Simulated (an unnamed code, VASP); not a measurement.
TiSeO: VASP beside the unnamed code

```xyz
3
Lattice="3.2245 0.0000 0.0000 -1.6123 2.7925 0.0000 0.0000 0.0000 29.7246" Properties=species:S:1:pos:R:3 pbc="T T T"
Ti    0.0000    0.0000    9.3359
O     0.0000    1.8617   10.0643
Se    1.6123    0.9308    7.5998
```

Alike in both runs: task single point; functional HSE06; k mesh 6 × 6 × 1; no spin polarisation.

|  | VASP | unnamed code |
| --- | --- | --- |
| version | VASP 6.6.1 | unnamed code |
| potentials or method | VASP PAW PBE potentials, release 64 (Ti_sv, O, Se) | plane waves, PAW |
| plane-wave cutoff (eV) | 520 | 420 |
| occupations | gaussian, width 0.01 eV | fixed |
| valence electrons in the cell | 24 | 34 |

VASP gave:

```
gap on the k mesh at the Fermi level (eV) : 0.86
rms of the force components (eV/Å)        : 0.133
```

Problem. What did the unnamed code give for the same quantities?

Solution. gap on the k mesh at the Fermi level (eV): 0.86; rms of the force components (eV/Å): 0.126.

Atom by atom the forces differ by 0.017 eV/Å (rms over components). VASP's potentials hold 24 valence electrons a cell and the unnamed code's 34, so a difference there can come from the potentials and not from the codes. The unnamed code's warnings: stress exchange threshold loose, stress scf threshold loose.

Cost of the runs:

- unnamed code: 97 s of wall time on 4 threads of an Intel Xeon Platinum 8259CL (Skylake/Cascade Lake), started by `dft run input.yaml --threads 4 --pin off --max-ram 5529MiB --backend cpu --events-out ev --progress --plain --runs-dir out`.

Each run was timed once on a host shared with other jobs, which can slow it. A run may also have computed things that aren't shown. The unnamed code was a development build.
